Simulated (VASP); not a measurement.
# TiC3 (R3m) in VASP: single point with PBE

Aim: the single point of TiC3 with PBE.

Everything below comes from runs of VASP 6.6.1. Logs are shortened: lines on timing, memory, paths and dates and some standing lists are left out, and cuts for length are marked.

## 1. The cell of the first run

The structure is trigonal, space group R3m (No. 160). Conventional cell: a = 6.413 Å, b = 6.413 Å, c = 2.960 Å, α = 90.00°, β = 90.00°, γ = 120.00°. Within 2.8 Å of Ti (site symmetry 3m) lie 9 C at 2.08 to 2.31 Å. Within 3.0 Å of C (site symmetry m) lie 3 Ti at 2.08 to 2.31 Å and 12 C at 2.13 to 2.96 Å.

The cell was generated, and may not be a known phase.

## 2. Single point, PBE

Input file INCAR:

```
  ALGO = Normal
  EDIFF = 1E-6
  ENCUT = 600
  GGA = PE
  GGA_COMPAT = F
  ISIF = 2
  ISMEAR = 0
  LASPH = T
  LCHARG = F
  LREAL = F
  LWAVE = F
  NBANDS = 20
  NELM = 120
  PREC = Accurate
  SIGMA = 0.2
```

Input file KPOINTS:

```
k-points
0
Gamma
  6 6 6
```

Input file POSCAR:

```
TiC3
1.0
    3.2066208821      1.8513434282      0.9867661581
   -3.2066208821      1.8513434282      0.9867661581
    0.0000000000     -3.7026868601      0.9867661511
Ti C
1 3
Direct
   -0.1528398381     -0.1528398381     -0.1528398381
    0.5410961296      0.0945475389      0.5410961296
    0.5410961296      0.5410961296      0.0945475389
    0.0945475389      0.5410961296      0.5410961296
```

Potentials or basis: VASP PAW PBE potentials, release 64 (Ti_sv, C).

Command:

```console
$ cat potpaw_PBE.64/Ti_sv/POTCAR potpaw_PBE.64/C/POTCAR > POTCAR
$ mpirun -np 1 vasp_std > vasp.out
```

OUTCAR:

```text
EDIFF = 1E-6
   ENCUT = 600
   GGA = PE
   ISIF = 2
   ISMEAR = 0
   LASPH = T
   LREAL = F
   NELM = 120
   PREC = Accurate

 ion  position               nearest neighbor table
   1  0.847  0.847  0.847-   3 2.08   2 2.08   4 2.08   3 2.13   2 2.13   4 2.13   2 2.31   4 2.31
                             3 2.31
   2  0.541  0.095  0.541-   1 2.08   1 2.13   1 2.31
   3  0.541  0.541  0.095-   1 2.08   1 2.13   1 2.31
   4  0.095  0.541  0.541-   1 2.08   1 2.13   1 2.31

  LATTYP: Found a trigonal (rhomboedric) cell.
 ALAT       =     3.8319182431
 COS(alpha) =    -0.4005311078

  Lattice vectors:

 A1 = (   3.2066208821,   1.8513434282,   0.9867661581)
 A2 = (  -3.2066208821,   1.8513434282,   0.9867661581)
 A3 = (   0.0000000000,  -3.7026868601,   0.9867661511)

Analysis of symmetry for initial positions (statically):
=====================================================================
 Subroutine PRICEL returns:
 Original cell was already a primitive cell.

 Routine SETGRP: Setting up the symmetry group for a
 trigonal (rhombohedral) supercell.

 Subroutine GETGRP returns: Found  6 space group operations
 (whereof  6 operations were pure point group operations)
 out of a pool of 12 trial point group operations.

The static configuration has the point symmetry C_3v.

Analysis of symmetry for dynamics (positions and initial velocities):
=====================================================================
 Subroutine PRICEL returns:
 Original cell was already a primitive cell.

 Routine SETGRP: Setting up the symmetry group for a
 trigonal (rhombohedral) supercell.

 Subroutine GETGRP returns: Found  6 space group operations
 (whereof  6 operations were pure point group operations)
 out of a pool of 12 trial point group operations.

The dynamic configuration has the point symmetry C_3v.

 Subroutine INISYM returns: Found  6 space group operations
 (whereof  6 operations are pure point group operations),
 and found     1 'primitive' translations

----------------------------------------------------------------------------------------

                                     Primitive cell

  volume of cell :      35.1480

  direct lattice vectors                    reciprocal lattice vectors
     3.206620882  1.851343428  0.986766158     0.155927382  0.090024716  0.337803776
    -3.206620882  1.851343428  0.986766158    -0.155927382  0.090024716  0.337803776
     0.000000000 -3.702686860  0.986766151     0.000000000 -0.180049433  0.337803776

  length of vectors
     3.831918243  3.831918243  3.831918243     0.382791313  0.382791313  0.382791313

  position of ions in fractional coordinates (direct lattice)
     0.847160162  0.847160162  0.847160162
     0.541096130  0.094547539  0.541096130
     0.541096130  0.541096130  0.094547539
     0.094547539  0.541096130  0.541096130

  ion indices of the primitive-cell ions
   primitive index   ion index
                 1           1
                 2           2
                 3           3
                 4           4

----------------------------------------------------------------------------------------

 KPOINTS: k-points

Automatic generation of k-mesh.
 Grid dimensions read from file:
 generate k-points for:    6    6    6

 Generating k-lattice:

  Cartesian coordinates                     Fractional coordinates (reciprocal lattice)
     0.025987897  0.015004119  0.056300629     0.166666667  0.000000000 -0.000000000
    -0.025987897  0.015004119  0.056300629     0.000000000  0.166666667 -0.000000000
     0.000000000 -0.030008239  0.056300629    -0.000000000 -0.000000000  0.166666667

  Length of vectors
     0.063798552  0.063798552  0.063798552

  Shift w.r.t. Gamma in fractional coordinates (k-lattice)
     0.000000000  0.000000000  0.000000000

 Subroutine IBZKPT returns following result:
 ===========================================

 Found     32 irreducible k-points:

 Following reciprocal coordinates:
            Coordinates               Weight
  0.000000  0.000000  0.000000      1.000000
  0.166667  0.000000  0.000000      6.000000
  0.333333  0.000000  0.000000      6.000000
  0.500000  0.000000  0.000000      3.000000
  0.166667  0.166667  0.000000      6.000000
  0.333333  0.166667  0.000000     12.000000
[... 16 lines left out ...]
  0.500000  0.500000  0.166667      6.000000
 -0.333333  0.500000  0.166667     12.000000
 [... further k-points ...]
   k-points           NKPTS =     32   k-points in BZ     NKDIM =     32   number of bands    NBANDS=     20
   number of dos      NEDOS =    301   number of ions     NIONS =      4
   total plane-waves  NPLWV =  32768
   dimension x,y,z NGX =    32 NGY =   32 NGZ =   32
   dimension x,y,z NGXF=    64 NGYF=   64 NGZF=   64
   ions per type =               1   3
   NGX,Y,Z   is equivalent  to a cutoff of  13.88, 13.88, 13.88 a.u.
   NGXF,Y,Z  is equivalent  to a cutoff of  27.77, 27.77, 27.77 a.u.
 SYSTEM =  unknown system
   PREC   = accura    normal or accurate (medium, high low for compatibility)
   ISTART =      0    job   : 0-new  1-cont  2-samecut
   ICHARG =      2    charge: 1-file 2-atom 10-const
   ISPIN  =      1    spin polarized calculation?
   LNONCOLLINEAR =      F non collinear calculations
   LSORBIT =      F    spin-orbit coupling
   LASPH  =      T    aspherical Exc in radial PAW
   ENCUT  =  600.0 eV  44.10 Ry    6.64 a.u.   7.65  7.65  7.65*2*pi/ulx,y,z
   NELM   =    120;   NELMIN=  2; NELMDL= -5     # of ELM steps
   EDIFF  = 0.1E-05   stopping-criterion for ELM
   LREAL  =      F    real-space projection
   EDIFFG = 0.1E-04   stopping-criterion for IOM
   NSW    =      0    number of steps for IOM
   IBRION =     -1    ionic relax: 0-MD 1-quasi-New 2-CG
   NFREE  =      0    steps in history (QN), initial steepest desc. (CG)
   ISIF   =      2    stress and relaxation
   ISYM   =      2    0-nonsym 1-usesym 2-fastsym
   POTIM  = 0.5000    time-step for ionic-motion
   TEBEG  =    0.0;   TEEND  =   0.0 temperature during run
   PSTRESS=    0.0 pullay stress
   NELECT =      24.0000    total number of electrons
   NUPDOWN=      -1.0000    fix difference up-down
   EMIN   =  10.00;   EMAX   =-10.00  energy-range for DOS
   EFERMI =   0.00;   METHOD = LEGACY
   ISMEAR =     0;   SIGMA  =   0.20  broadening in eV -4-tet -1-fermi 0-gaus
   EFERMI_NEDOS =   21; number of points for ismear=-14 and -15
   IALGO  =     38    algorithm
   IMIX   =      4    mixing-type and parameters
     AMIX     =   0.40;   BMIX     =  1.00
     AMIX_MAG =   1.60;   BMIX_MAG =  1.00
  volume/ion in A,a.u.               =       8.79        59.30
  Fermi-wavevector in a.u.,A,eV,Ry     =   1.441601  2.724232 28.275828  2.078215
  Thomas-Fermi vector in A             =   2.560215
   LORBIT       =      0    0 simple, 1 ext, 2 COOP (PROOUT), +10 PAW based schemes
   GGA     = PE    functional components
   LHFCALC =     F    Hartree Fock is set to
   AEXX    =    0.0000 exact exchange contribution
   IVDW    =     0    specifies the selected vdW correction
   LEPSILON=     F    determine dielectric tensor
   LRPA    =     F    only Hartree local field effects (RPA)
 non-spin polarized calculation
 Gauss-broadening in eV      SIGMA  =   0.20
  energy-cutoff  :      600.00
  volume of cell :       35.15
 maximum number of plane-waves:      1186
 NGX is ok and might be reduce to    32
   NGX = 15   NGY = 15   NGZ = 15

 number of electron      23.9999998 magnetization

 Free energy of the ion-electron system (eV)
  ---------------------------------------------------
  ext. energy  EPLUGINS =         0.00000000
  ---------------------------------------------------
  free energy    TOTEN  =       -28.57690607 eV

  energy without entropy =      -28.54348805  energy(sigma->0) =      -28.56019706

 E-fermi :   7.6842     XC(G=0): -12.5910

 val. band max:        7.6373127575   @ k =  -0.3333   0.3333   0.0000
 cond. band min:       7.6855827660   @ k =   0.5000   0.3333   0.0000
 fundamental gap:      0.0482700085
 Fermi energy:         7.6842007111

 k-point     1 :       0.0000    0.0000    0.0000
  band No.  band energies     occupation
      1     -47.9043      2.00000
      2     -24.2281      2.00000
      3     -24.2281      2.00000
      4     -24.0898      2.00000
      5      -7.0941      2.00000
      6       1.3296      2.00000
[... 12 lines left out ...]
     19      15.3916      0.00000
     20      16.2856      0.00000

 k-point     2 :       0.1667    0.0000    0.0000
  band No.  band energies     occupation
      1     -47.8945      2.00000
      2     -24.2267      2.00000
      3     -24.2180      2.00000
      4     -24.1828      2.00000
      5      -6.5742      2.00000
      6       0.7574      2.00000
[... 12 lines left out ...]
     19      14.8916      0.00000
     20      15.8218      0.00000

 k-point     3 :       0.3333    0.0000    0.0000
  band No.  band energies     occupation
      1     -47.8748      2.00000
      2     -24.3677      2.00000
      3     -24.2199      2.00000
      4     -24.1977      2.00000
      5      -5.1505      2.00000
      6      -0.9282      2.00000
[... 12 lines left out ...]
     19      14.7757      0.00000
     20      15.1623      0.00000

 k-point     4 :       0.5000    0.0000    0.0000
  band No.  band energies     occupation
      1     -47.8649      2.00000
      2     -24.4571      2.00000
      3     -24.2173      2.00000
      4     -24.1876      2.00000
      5      -3.4984      2.00000
      6      -2.6919      2.00000
[... 429 lines left out ...]
 k-point    23 :       0.5000    0.5000    0.1667
  band No.  band energies     occupation
      1     -47.8910      2.00000
      2     -24.2866      2.00000
      3     -24.2410      2.00000
      4     -24.1859      2.00000
      5      -4.2193      2.00000
      6      -3.4226      2.00000
[... 12 lines left out ...]
     19      14.4624      0.00000
     20      14.7832      0.00000

 k-point    24 :      -0.3333    0.5000    0.1667
  band No.  band energies     occupation
      1     -47.8730      2.00000
      2     -24.3654      2.00000
      3     -24.2466      2.00000
      4     -24.2141      2.00000
      5      -3.8934      2.00000
      6      -2.4185      2.00000
[... 12 lines left out ...]
     19      14.2858      0.00000
     20      15.2230      0.00000

 [... further k-points ...]

------------------------ aborting loop because EDIFF is reached ----------------------------------------

  FORCE on cell =-STRESS in cart. coord.  units (eV):
  Direction    XX          YY          ZZ          XY          YZ          ZX
  --------------------------------------------------------------------------------------
  -------------------------------------------------------------------------------------
  Total        0.0940563      0.0940563     -0.0550191      0.0000000      0.0000000      0.0000000
  in kB        4.2874409      4.2874409     -2.5079782      0.0000000      0.0000000      0.0000000
  external PRESSURE =       2.0223012 kB  Pullay stress =       0.0000000 kB

 VOLUME and BASIS-vectors are now :
 -----------------------------------------------------------------------------
  energy-cutoff  :      600.00
  volume of cell :       35.15
      direct lattice vectors                 reciprocal lattice vectors
     3.206620882  1.851343428  0.986766158     0.155927382  0.090024716  0.337803776
    -3.206620882  1.851343428  0.986766158    -0.155927382  0.090024716  0.337803776
     0.000000000 -3.702686860  0.986766151     0.000000000 -0.180049433  0.337803776

 POSITION                                       TOTAL-FORCE (eV/Angst)
 -----------------------------------------------------------------------------------
      0.00000     -0.00000      2.50785         0.000000     -0.000000      0.056544
      1.43191     -0.82671      1.16117         0.003906     -0.002255     -0.018848
      0.00000      1.65343      1.16117         0.000000      0.004511     -0.018848
     -1.43191     -0.82671      1.16117        -0.003906     -0.002255     -0.018848
 -----------------------------------------------------------------------------------
    total drift:                               -0.000000     -0.000000     -0.000223

  FREE ENERGIE OF THE ION-ELECTRON SYSTEM (eV)
  ---------------------------------------------------
  free  energy   TOTEN  =       -28.5769060695 eV

  energy  without entropy=      -28.5434880460  energy(sigma->0) =      -28.56019706
```

Wall time 48 s (1 thread of Intel Xeon 8259CL, shared host); peak memory 0.18 GiB.

What came out:

```yaml
Free_energy: -28.5769 eV
Pressure: 0.2 GPa
Largest_force: 0.057 eV/Å
Band_gap_on_the_k_mesh: zero (bands 12 and 13 overlap by 2.24 eV)
```

Forces in eV/Å, atoms in the order of the input:
```
Ti   0.000  0.000  0.057
C    0.004 -0.002 -0.019
C    0.000  0.005 -0.019
C   -0.004 -0.002 -0.019
```

Stress tensor (GPa, compression positive):
```
 0.43  0.00  0.00
 0.00  0.43  0.00
 0.00  0.00 -0.25
```

Caveat: the k points lie up to 0.40 Å⁻¹ apart, too coarse for converged energies and pressures of a metal.

The gap in the log of VASP goes by the Fermi energy; the results here count the filled bands.